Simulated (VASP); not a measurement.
Crystal: ZrCl5.

```xyz
6
Lattice="6.3353 0.0000 0.0000 -3.1677 5.4865 0.0000 0.0000 0.0000 4.5247" Properties=species:S:1:pos:R:3 pbc="T T T"
Zr    0.0000    3.6577    0.0000
Cl   -1.8792    4.7426    0.0000
Cl    0.0000    1.4878    0.0000
Cl    1.8792    4.7426    0.0000
Cl    0.0000    0.0000    2.2623
Cl    0.0000    3.6577    2.2623
```

The cell was generated, and may not be a known phase.

| Item | Value |
| --- | --- |
| Program | VASP 6.6.1 |
| Task | relaxation of cell and atoms |
| Functional | PBE |
| Potentials or basis | VASP PAW PBE potentials, release 64 (Zr_sv, Cl) |
| Cutoff | 600 eV |
| k mesh | 3 × 3 × 4 |
| Occupations | gaussian, width 0.1 eV |
| Spin | no spin polarisation |

At the start: pressure 25.7 GPa; volume 26.21 Å³/atom.

**Question.** How do energy, volume and symmetry change on relaxing?

**Answer.** Over 15 steps the energy falls by 789.3 meV/atom and the volume is 47.84 Å³/atom (+82.5 %); space group P-6m2 (No. 187, to 0.1 Å) before and after.

Step by step:
| step | energy change (eV) | largest force (eV/Å) | pressure (GPa) | volume (Å³) |
| --- | --- | --- | --- | --- |
| 1 | 0.0000 | 0.2907 | 25.66 | 157.27 |
| 2 | -2.9743 | 3.1238 | -4.49 | 273.34 |
| 3 | -3.8744 | 2.4095 | 0.24 | 221.08 |
| 4 | -4.3762 | 0.6167 | 0.93 | 228.50 |
| 5 | -4.4205 | 0.1253 | 1.49 | 231.47 |
| 6 | -4.5933 | 0.3368 | -0.02 | 246.73 |
| 7 | -4.6254 | 0.7854 | -1.11 | 262.72 |
| 8 | -4.6286 | 0.6699 | -0.86 | 258.52 |
| 9 | -4.7094 | 0.1389 | 0.07 | 261.88 |
| 10 | -4.7149 | 0.0347 | 0.41 | 262.91 |
| 11 | -4.7149 | 0.0503 | 0.44 | 263.00 |
| 12 | -4.7263 | 0.0527 | 0.18 | 270.01 |
| 13 | -4.7302 | 0.1903 | -0.12 | 279.81 |
| 14 | -4.7353 | 0.0544 | -0.02 | 285.27 |
| 15 | -4.7357 | 0.0109 | 0.01 | 287.02 |

Final structure:
```xyz
6
Lattice="8.0546 0.0000 0.0000 -4.0273 6.9754 0.0000 0.0000 0.0000 5.1086" Properties=species:S:1:pos:R:3 pbc="T T T"
Zr    0.0000    4.6503    0.0000
Cl   -2.0263    5.8202    0.0000
Cl    0.0000    2.3105    0.0000
Cl    2.0263    5.8202    0.0000
Cl   -4.0273    6.9754    2.5543
Cl    0.0000    4.6503    2.5543
```

Caveat: the k points lie up to 0.31 Å⁻¹ apart in the final cell, too coarse for converged energies and pressures of a metal; the volume moved by over 15 % at a fixed basis, so the end points are rough; an odd number of electrons without spin polarisation forces a metal; a magnetic or distorted state may lie lower.

Time and hardware: the PBE cell relaxation behind this (6 atoms in its input) needed 21 min on one MPI rank of Intel Xeon 8259CL. Command: `mpirun -np 1 vasp_std > vasp.out`. The host was shared with other jobs.
